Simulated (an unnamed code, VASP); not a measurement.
# BeTe3 in VASP and in the unnamed code

```xyz
8
Lattice="7.4822 0.0000 0.0000 -3.7411 6.4797 0.0000 0.0000 0.0000 5.7541" Properties=species:S:1:pos:R:3 pbc="T T T"
Be    0.0000    4.3198    4.3156
Be    3.7411    2.1599    1.4385
Te    0.0000    2.1574    1.4385
Te    1.8727    5.4010    1.4385
Te   -1.8727    5.4010    1.4385
Te    3.7411    4.3223    4.3156
Te    1.8684    1.0787    4.3156
Te    5.6138    1.0787    4.3156
```

Change from the starting cell: species swapped into the HoEr3 type (P6_3/mmc, No. 194).

Alike in both runs: task single point; functional PBE; k mesh 3 × 3 × 4; occupations gaussian, width 0.1 eV; no spin polarisation.

|  | VASP | unnamed code |
| --- | --- | --- |
| version | VASP 6.6.1 | unnamed code |
| potentials or method | VASP PAW PBE potentials, release 64 (Be, Te) | scalar-relativistic, plane waves, PAW |
| plane-wave cutoff (eV) | 520 | 420 |
| valence electrons in the cell | 40 | 100 |

The unnamed code gave:

| Property | Result |
| --- | --- |
| gap on the k mesh at the Fermi level (eV) | none |
| pressure (GPa) | -8.2 |
| traceless stress, the component that is largest in VASP (GPa) | -1.60 |
| rms of the force components (eV/Å) | 0.119 |

Problem. What did VASP give for the same quantities?

Solution. gap on the k mesh at the Fermi level (eV): none; pressure (GPa): -8.2; traceless stress, the component that is largest in VASP (GPa): -1.60; rms of the force components (eV/Å): 0.118.

Atom by atom the forces differ by 0.001 eV/Å (rms over components). A gap of «none» marks a metal or a gap that the smearing closes. VASP's potentials hold 40 valence electrons a cell and the unnamed code's 100, so a difference there can come from the potentials and not from the codes.

Spin-orbit coupling is off throughout.

How long it took:

- unnamed code: 7.9 s of wall time on 1 thread of an Arm Neoverse V2, started by `dft run input.yaml --threads 1 --pin off --max-ram 2560MiB --backend cpu --events-out ev --progress --plain --runs-dir out`.

Each time is that of a single run on a shared host, so it is rough. A time includes anything else that the run computed. The unnamed code was a development build. These times show the scale of the cost.
